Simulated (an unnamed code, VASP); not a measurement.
B2O in VASP and in the unnamed code

File INCAR:

```
PREC = Accurate
ENCUT = 520
EDIFF = 1E-6
ISMEAR = 0
SIGMA = 0.15
LREAL = False
LASPH = True
NELM = 80
ALGO = Fast
ISIF = 2
LWAVE = False
LCHARG = False
GGA = PE
IVDW = 12
NBANDS = 21
```

KPOINTS

```
regular mesh
0
Gamma
  21 21 6
```

The input POSCAR:

```
B2O
1.0
    2.4757595094      0.0000000000      0.0000000000
   -1.2378797547      2.1440706288      0.0000000000
    0.0000000000      0.0000000000      9.4122243756
B O
4 2
Direct
    0.0000000000      0.0000000000      0.4099026039
    0.0000000000      0.0000000000      0.5900973961
    0.6666666667      0.3333333333      0.0293462865
    0.3333333333      0.6666666667      0.9706537135
    0.6666666667      0.3333333333      0.3525784977
    0.3333333333      0.6666666667      0.6474215023
```

Input for the unnamed code:

```yaml
crystal:
  lattice:
    - [2.4757595094, 0.0, 0.0]
    - [-1.2378797547, 2.1440706288, 0.0]
    - [0.0, 0.0, 9.4122243756]
  atoms:
    - { symbol: B, position: [0.0, 0.0, 0.4099026039] }
    - { symbol: B, position: [0.0, 0.0, 0.5900973961] }
    - { symbol: B, position: [0.6666666667, 0.3333333333, 0.0293462865] }
    - { symbol: B, position: [0.3333333333, 0.6666666667, 0.9706537135] }
    - { symbol: O, position: [0.6666666667, 0.3333333333, 0.3525784977] }
    - { symbol: O, position: [0.3333333333, 0.6666666667, 0.6474215023] }
basis:
  ecutwfc: 520.0
kpoints:
  mp_grid: { grid: [21, 21, 6] }
hamiltonian:
  xc: pbe
  dispersion: d3bj
scf:
  occupations: { method: gaussian, width: 0.15 }
output:
  forces: true
  stress: true
  eigenvalues: true
```

Alike in both runs: task single point; functional PBE; dispersion D3(BJ); k mesh 21 × 21 × 6; occupations gaussian, width 0.15 eV; no spin polarisation.

|  | VASP | unnamed code |
| --- | --- | --- |
| version | VASP 6.6.1 | unnamed code |
| potentials or method | VASP PAW PBE potentials, release 64 (B, O) | scalar-relativistic, plane waves, PAW |
| plane-wave cutoff (eV) | 520 | 520 |
| valence electrons in the cell | 24 | 24 |

```csv
,VASP,unnamed code,unnamed code less VASP
gap on the k mesh at the Fermi level (eV),none,none,-
pressure (GPa),17.5,17.1,-0.38
"traceless stress, the component that is largest in VASP (GPa)",-6.88,-6.31,+0.568
rms of the force components (eV/Å),0.474,0.470,-0.0035
```

Atom by atom the forces differ by 0.008 eV/Å (rms over components). A gap of «none» marks a metal or a gap that the smearing closes.

Time and hardware:

|  | VASP | unnamed code |
| --- | --- | --- |
| wall time | not given | 8.4 s |
| run on | 1 core | 2 threads |
| processor | virtual AMD Turin | Arm Neoverse V1 |
| launch command | `mpirun -np 1 vasp_std > vasp.out` | `dft run input.yaml --threads 2 --pin off --max-ram 4096MiB --backend cpu --events-out ev --progress --plain --runs-dir out` |

Each run was timed once on a shared host, so it is rough. A run may also have computed things that aren't shown. The unnamed code was a development build. These times show the scale of the cost.
